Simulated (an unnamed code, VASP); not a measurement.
## Li3H2: VASP beside the unnamed code

Contents of INCAR:

```
  ALGO = Normal
  EDIFF = 1E-7
  ENCUT = 520
  GGA = PE
  ISIF = 2
  ISMEAR = 0
  LASPH = T
  LCHARG = F
  LREAL = F
  LWAVE = F
  NBANDS = 14
  NELM = 80
  PREC = Accurate
  SIGMA = 0.1
```

File KPOINTS:

```
k-points
0
Gamma
  18 18 18
```

Contents of POSCAR:

```
Li3H2
1.0
   -1.4205733826      1.4205733826      6.2597846820
    1.4205733826     -1.4205733826      6.2597846820
    1.4205733826      1.4205733826     -6.2597846820
Li H
3 2
Direct
    0.3296764533      0.3296764533      0.0000000000
    0.6703235467      0.6703235467      0.0000000000
    0.0000000000      0.0000000000      0.0000000000
    0.1654937344      0.1654937344      0.0000000000
    0.8345062656      0.8345062656      0.0000000000
```

Input for the unnamed code:

```yaml
crystal:
  lattice:
    - [-1.4205733826, 1.4205733826, 6.259784682]
    - [1.4205733826, -1.4205733826, 6.259784682]
    - [1.4205733826, 1.4205733826, -6.259784682]
  atoms:
    - { symbol: Li, position: [0.3296764533, 0.3296764533, 0.0] }
    - { symbol: Li, position: [0.6703235467, 0.6703235467, 0.0] }
    - { symbol: Li, position: [0.0, 0.0, 0.0] }
    - { symbol: H, position: [0.1654937344, 0.1654937344, 0.0] }
    - { symbol: H, position: [0.8345062656, 0.8345062656, 0.0] }
basis:
  ecutwfc: 420
kpoints:
  mp_grid: { grid: [18, 18, 18] }
  band_path:
    path:
      - [[0.0, 0.0, 0.0], [0.0, 0.0, 0.5], [0.25, 0.25, 0.25], [0.0, 0.5, 0.0], [0.0, 0.0, 0.0], [0.5, 0.5, -0.5], [0.26287504, 0.73712496, -0.26287504]]
      - [[-0.26287504, 0.26287504, 0.26287504], [0.0, 0.0, 0.0]]
      - [[0.0, 0.0, 0.5], [-0.02575008, 0.02575008, 0.5]]
      - [[0.5, 0.5, -0.02575008], [0.5, 0.5, -0.5]]
    npoints: 14
hamiltonian:
  xc: pbe
scf:
  occupations: { method: gaussian, width: 0.1 }
  n_extra_bands: 12
output:
  forces: true
  stress: true
  eigenvalues: true
  populations: true
  dos: { projected: true, de: 0.02, nscf_kmesh: { grid: [22, 22, 22] } }
  bader: true
  write_density: true
  write_potential: true
  elf: true
  volumetric_format: npy
```

Alike in both runs: task single point; functional PBE; k mesh 18 × 18 × 18; occupations gaussian, width 0.1 eV; no spin polarisation.

```csv
,VASP,unnamed code
version,VASP 6.6.1,unnamed code
potentials or method,"VASP PAW PBE potentials, release 64 (Li_sv, H)","scalar-relativistic, plane waves, PAW"
plane-wave cutoff (eV),520,420
valence electrons in the cell,11,11
```

|  | VASP | unnamed code | unnamed code less VASP |
| --- | --- | --- | --- |
| gap on the k mesh at the Fermi level (eV) | none | none | - |
| rms of the force components (eV/Å) | 0.003 | 0.003 | +0.0001 |

Atom by atom the forces differ by 0.000 eV/Å (rms over components). A gap of «none» marks a metal or a gap that the smearing closes.

Noted on VASP's run: the cutoff is under 1.25 times that of the potentials, so the pressure is a little rough.

How long it took:

- unnamed code: 60 s of wall time on 1 thread of an AMD EPYC 7R13 (Zen 3), started by `dft run input.yaml --threads 1 --pin off --max-ram 2048MiB --backend cpu --events-out ev --progress --plain --runs-dir out`.

Each run was timed once on a shared host, so it is rough. A run may also have computed things that aren't shown. The unnamed code was a development build. These times show the scale of the cost.
